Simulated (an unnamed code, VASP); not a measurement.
## LiAl4O: VASP beside the unnamed code

INCAR

```
SYSTEM = LiAl4O
ALGO = Normal ; EDIFF = 1E-6
ENCUT = 750 ; GGA = PE
GGA_COMPAT = .False. ; ISIF = 2
ISMEAR = 0 ; ISPIN = 2
LASPH = .True. ; LCHARG = .False.
LORBIT = 11 ; LREAL = .False.
LWAVE = .False. ; MAGMOM = 0 0 0 0 0 1
NBANDS = 24 ; NELM = 200
PREC = Accurate ; SIGMA = 0.1
```

File KPOINTS:

```
k-points
0
Gamma
  6 6 2
  0 0 0
```

The input POSCAR:

```
LiAl4O
1.0
    2.8678672701      0.0000000000      0.0000000000
   -1.4339336351      2.4836459106      0.0000000000
    0.0000000000      0.0000000000     13.4375255874
Li Al O
1 4 1
Direct
    0.0000000000      0.0000000000      0.5302152417
    0.6666666667      0.3333333333      0.7053798544
    0.0000000000      0.0000000000      0.8822786035
    0.0000000000      0.0000000000      0.1902638389
    0.6666666667      0.3333333333      0.3648437486
    0.6666666667      0.3333333333      0.1326227130
```

Input for the unnamed code:

```yaml
crystal:
  lattice:
    - [2.8678672701, 0.0, 0.0]
    - [-1.4339336351, 2.4836459106, 0.0]
    - [0.0, 0.0, 13.4375255874]
  atoms:
    - { symbol: Li, position: [0.0, 0.0, 0.5302152417] }
    - { symbol: Al, position: [0.6666666667, 0.3333333333, 0.7053798544] }
    - { symbol: Al, position: [0.0, 0.0, 0.8822786035] }
    - { symbol: Al, position: [0.0, 0.0, 0.1902638389] }
    - { symbol: Al, position: [0.6666666667, 0.3333333333, 0.3648437486] }
    - { symbol: O, position: [0.6666666667, 0.3333333333, 0.132622713], spin: 1.0 }
basis:
  ecutwfc: 420
kpoints:
  mp_grid: { grid: [6, 6, 2] }
hamiltonian:
  xc: pbe
scf:
  occupations: { method: gaussian, width: 0.1 }
  lower_state_search: "off"
output:
  forces: true
  stress: true
  eigenvalues: true
  populations: true
magnetization:
  spin_polarized: true
```

Change from the starting cell: species swapped into the MoWSe4 type (P3m1, No. 156).

Alike in both runs: task single point; functional PBE; k mesh 6 × 6 × 2; occupations gaussian, width 0.1 eV; collinear spin.

|  | VASP | unnamed code |
| --- | --- | --- |
| version | VASP 6.6.1 | unnamed code |
| potentials or method | VASP PAW PBE potentials, release 64 (Li_sv, Al, O) | scalar-relativistic, plane waves, PAW |
| plane-wave cutoff (eV) | 750 | 420 |
| valence electrons in the cell | 21 | 21 |

The unnamed code gave:

- gap on the k mesh at the Fermi level (eV): none
- pressure (GPa): 0.2
- traceless stress, the component that is largest in VASP (GPa): -0.02
- rms of the force components (eV/Å): 0.017
- net moment per atom (μB): 0.00

What did VASP give for the same quantities?

gap on the k mesh at the Fermi level (eV): none; pressure (GPa): 0.2; traceless stress, the component that is largest in VASP (GPa): -0.07; rms of the force components (eV/Å): 0.018; net moment per atom (μB): 0.00.

Atom by atom the forces differ by 0.004 eV/Å (rms over components). A gap of «none» marks a metal or a gap that the smearing closes. The functional is the same, so the differences come from potentials, cutoffs and numerics. The unnamed code's warnings: seeded moment not kept.

The k mesh is coarse, so the values compare programs but aren't converged.

How long it took:

- unnamed code: 7.8 s of wall time on 1 thread of an Intel Xeon Platinum 8488C (Sapphire Rapids), started by `dft run input.yaml --threads 1 --pin off --max-ram 2560MiB --backend cpu --events-out ev --progress --plain --runs-dir out`.

Each run was timed once on a host shared with other jobs, which can slow it. A time includes anything else that the run computed. The unnamed code was a development build.
